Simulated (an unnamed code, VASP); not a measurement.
One calculation of Bi, two programs

Contents of INCAR:

```
PREC     = Accurate       # precision mode
ENCUT    = 520            # plane-wave cutoff, eV
EDIFF    = 1E-6           # SCF threshold, eV
ISMEAR   = 0              # smearing method
SIGMA    = 0.15           # smearing width, eV
LREAL    = False          # projectors in reciprocal space
LASPH    = True           # aspherical terms in the spheres
NELM     = 60             # most SCF steps
ALGO     = Fast           # electronic algorithm
ISIF     = 2              # what is computed and relaxed
LWAVE    = False          # write WAVECAR
LCHARG   = True           # write CHGCAR
LELF     = True           # ELF
LVHAR    = True         
NBANDS   = 22             # bands
```

File KPOINTS:

```
regular mesh
0
Gamma
  12 12 4
```

The input POSCAR:

```
Bi
1.0
    4.5390002997      0.0000000000     -0.0680850045
   -2.2695001499      3.9308895673      0.0340425022
   -0.1774350000      0.0000000000     11.8290000000
Bi
2
Direct
    0.3333333333      0.6666666667      0.2500000000
    0.6666666667      0.3333333333      0.7500000000
```

Input for the unnamed code:

```yaml
crystal:
  lattice:
    - [4.5390002997, 0.0, -0.0680850045]
    - [-2.2695001499, 3.9308895673, 0.0340425022]
    - [-0.177435, 0.0, 11.829]
  atoms:
    - { symbol: Bi, position: [0.3333333333, 0.6666666667, 0.25] }
    - { symbol: Bi, position: [0.6666666667, 0.3333333333, 0.75] }
basis:
  ecutwfc: 420
kpoints:
  mp_grid: { grid: [12, 12, 4] }
hamiltonian:
  xc: lda
scf:
  occupations: { method: gaussian, width: 0.15 }
output:
  forces: true
  stress: true
  eigenvalues: true
```

Change from the starting cell: strain -0.0300 x Voigt [0, 0, 0, 0, 1, 0], atoms carried along.

Alike in both runs: task single point; functional LDA; k mesh 12 × 12 × 4; occupations gaussian, width 0.15 eV; no spin polarisation.

|  | VASP | unnamed code |
| --- | --- | --- |
| version | VASP 6.6.1 | unnamed code |
| potentials or method | VASP PAW LDA potentials, release 64 (Bi_d) | scalar-relativistic, plane waves, PAW |
| plane-wave cutoff (eV) | 520 | 420 |
| valence electrons in the cell | 30 | 30 |

|  | VASP | unnamed code | unnamed code less VASP |
| --- | --- | --- | --- |
| gap on the k mesh at the Fermi level (eV) | none | none | - |
| pressure (GPa) | -3.6 | -3.6 | +0.02 |
| traceless stress, the component that is largest in VASP (GPa) | 3.16 | 3.15 | -0.004 |

LDA's correlation is that of Perdew and Zunger in VASP and of Perdew and Wang (1992) in the unnamed code. A gap of «none» marks a metal or a gap that the smearing closes.

Neither program's run includes spin-orbit coupling.
